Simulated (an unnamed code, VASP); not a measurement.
**Two plane-wave programs on EuS**

```
Eu S
1.0
     0.00000    2.93668    2.93668
     2.93668    0.00000    2.93668
     2.93668    2.93668    0.00000
Eu S
1 1
Direct
  0.00000 0.00000 0.00000
  0.50000 0.50000 0.50000
```

Alike in both runs: task single point; functional r2SCAN; k mesh 10 × 10 × 10; occupations gaussian, width 0.05 eV; no spin polarisation.

```csv
,VASP,unnamed code
version,VASP 6.6.1,unnamed code
potentials or method,"VASP PAW PBE potentials, release 64 (Eu, S)","scalar-relativistic, plane waves, PAW"
plane-wave cutoff (eV),800,500
valence electrons in the cell,23,23
```

|  | VASP | unnamed code | unnamed code less VASP |
| --- | --- | --- | --- |
| gap on the k mesh at the Fermi level (eV) | none | none | - |
| pressure (GPa) | -6.6 | -5.0 | +1.55 |

VASP's potentials were made for PBE, not for r2SCAN. A gap of «none» marks a metal or a gap that the smearing closes. The functional is the same, so the differences come from potentials, cutoffs and numerics. The unnamed code's warnings: look outside group.

Spin-orbit coupling is off throughout.

Run times:

- unnamed code: 57 s of wall time on 2 threads of an Intel Xeon at 2.7 GHz, started by `dft run input.yaml --threads 2 --pin off --max-ram 5120MiB --backend cpu --events-out ev --progress --plain --runs-dir out`.

Each time is that of a single run on a host shared with other jobs, which can slow it. A time includes anything else that the run computed. The unnamed code was a development build. These times show the scale of the cost.
